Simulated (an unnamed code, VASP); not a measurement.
## CuO: VASP beside the unnamed code

```
CELL_PARAMETERS angstrom
4.16094 0.00000 0.00000
0.00000 4.16094 0.00000
0.00000 0.00000 3.88764
ATOMIC_POSITIONS crystal
Cu 0.50000 0.00000 0.50000
Cu 0.00000 0.50000 0.50000
Cu 0.00000 0.00000 0.00000
O 0.00000 0.00000 0.50000
O 0.50000 0.00000 0.00000
O 0.00000 0.50000 0.00000
```

Alike in both runs: functional LDA; k mesh 7 × 7 × 7; occupations fermi-dirac, width 0.05 eV; no spin polarisation.

```csv
,VASP,unnamed code
version,VASP 6.6.1,unnamed code
potentials or method,"VASP PAW LDA potentials, release 64 (Cu_sv_GW, O)",unnamed-code PAW
plane-wave cutoff (eV),820,420
valence electrons in the cell,75,75
task,single point,projected density of states
```

The unnamed code gave:

- gap on the k mesh at the Fermi level (eV): none
- pressure (GPa): -11.5
- traceless stress, the component that is largest in VASP (GPa): -4.80

Task: Which values does VASP return?

Result: gap on the k mesh at the Fermi level (eV): none; pressure (GPa): -11.8; traceless stress, the component that is largest in VASP (GPa): -4.37.

LDA's correlation is that of Perdew and Zunger in VASP and of Perdew and Wang (1992) in the unnamed code. A gap of «none» marks a metal or a gap that the smearing closes.

Run times:

|  | VASP | unnamed code |
| --- | --- | --- |
| wall time | not given | 12 s |
| run on | 1 core | 2 threads |
| processor | Intel Xeon Platinum 8488C (Sapphire Rapids) | Arm Neoverse V2 |
| launch command | `mpirun -np 1 vasp_std > vasp.out` | `dft run input.yaml --threads 2 --pin off --max-ram 5632MiB --backend cpu --events-out ev --progress --plain --runs-dir out` |

Each run was timed once on a shared host, so it is rough. A run may also have computed things that aren't shown. The unnamed code was a development build.
